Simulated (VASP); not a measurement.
Wanted: the native input for a VASP 6.6.1 run.

- Task: single point
- Functional: PBE
- Potentials or basis: VASP PAW PBE potentials, release 64 (Zr_sv, Ge_d, Ru_pv)
- Cutoff: 500 eV
- k mesh: 3 × 3 × 3
- Occupations: gaussian, width 0.2 eV
- Spin: no spin polarisation
- Dipole correction: no
- Further INCAR settings: ALGO = Normal; EDIFF = 1e-06; NBANDS = 60

The structure of Zr6GeRu lies in POSCAR:

```
Zr6GeRu
1.0
    7.1535021978      0.0000000034      0.0000000000
   -3.5767511019      6.1951146277      0.0000000000
    0.0000000000      0.0000000000      4.9627406953
Zr Ge Ru
6 1 1
Direct
    0.8092377270      0.1907622730      0.2653579580
    0.8092377270      0.6184754540      0.2653579580
    0.3815245460      0.1907622730      0.2653579580
    0.1907622730      0.8092377270      0.7346420420
    0.6184754540      0.8092377270      0.7346420420
    0.1907622730      0.3815245460      0.7346420420
    0.0000000000      0.0000000000      0.0000000000
    0.0000000000      0.0000000000      0.5000000000
```

The cell was generated, and may not be a known phase.

One way to write it, as run:

INCAR

```
PREC = Accurate ; ENCUT = 500
EDIFF = 1E-6 ; ISMEAR = 0
SIGMA = 0.2 ; LREAL = F
LASPH = T ; NELM = 120
ALGO = Normal ; ISIF = 2
LWAVE = F ; LCHARG = T
GGA = PE ; LELF = T
LVHAR = T ; NBANDS = 60
GGA_COMPAT = F
```

KPOINTS

```
regular mesh
0
Gamma
  3 3 3
```

Potentials or basis: VASP PAW PBE potentials, release 64 (Zr_sv, Ge_d, Ru_pv).

The run is started by

```console
$ cat potpaw_PBE.64/Zr_sv/POTCAR potpaw_PBE.64/Ge_d/POTCAR potpaw_PBE.64/Ru_pv/POTCAR > POTCAR
$ mpirun -np 1 vasp_std > vasp.out
```

It gave:

```json
{
  "Pressure": "0.2 GPa",
  "Largest force": "0.012 eV/Å",
  "Band gap on the k mesh": "zero (bands 50 and 51 overlap by 0.43 eV)"
}
```

Caveat: the k points lie up to 0.42 Å⁻¹ apart.

Wall time 2.1 min on 1 thread of Intel Xeon 8481C, on a shared host, peak memory 0.35 GiB.
